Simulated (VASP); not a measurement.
Zr4AlCl:

```
Zr Al Cl
1.0
     0.00000    4.19729    4.19729
     4.19729    0.00000    4.19729
     4.19729    4.19729    0.00000
Zr Al Cl
4 1 1
Direct
  0.87470 0.37510 0.37510
  0.37510 0.37510 0.37510
  0.37510 0.87470 0.37510
  0.37510 0.37510 0.87470
  0.75000 0.75000 0.75000
  0.00000 0.00000 0.00000
```

The cell was generated, and may not be a known phase.

```yaml
Program: VASP 6.6.1
Task: relaxation of cell and atoms
Functional: PBE
Potentials_or_basis: VASP PAW PBE potentials, release 64 (Zr_sv, Al, Cl)
Cutoff: 600 eV
k_mesh: 4 × 4 × 4
Occupations: gaussian, width 0.1 eV
Spin: no spin polarisation
```

At the start: pressure -4.5 GPa; volume 24.65 Å³/atom.

How do energy, volume and symmetry change on relaxing?

Over 6 steps the energy falls by 45.8 meV/atom and the volume is 22.68 Å³/atom (-8.0 %); space group F-43m (No. 216, to 0.1 Å) before and after.

Step by step:
```tsv
step	energy change (eV)	largest force (eV/Å)	pressure (GPa)	volume (Å³)
1	0.0000	0.9984	-4.47	147.89
2	-0.2629	0.1050	1.39	133.65
3	-0.2734	0.1226	0.26	135.77
4	-0.2733	0.0987	0.38	135.53
5	-0.2748	0.0498	0.12	136.18
6	-0.2749	0.0275	0.16	136.08
```

Final structure:
```
Zr Al Cl
1.0
     0.00000    4.08242    4.08242
     4.08242    0.00000    4.08242
     4.08242    4.08242    0.00000
Zr Al Cl
4 1 1
Cartesian
  3.0888 5.0760 5.0760
  3.0888 3.0888 3.0888
  5.0760 3.0888 5.0760
  5.0760 5.0760 3.0888
  6.1236 6.1236 6.1236
  8.1648 8.1648 8.1648
```

The PBE cell relaxation behind this (6 atoms in its input) took 3.8 min of wall time on one MPI rank of Intel Xeon Platinum 8259CL (Skylake/Cascade Lake). Command: `mpirun -np 1 vasp_std > vasp.out`. The host was shared, so the time is rough.
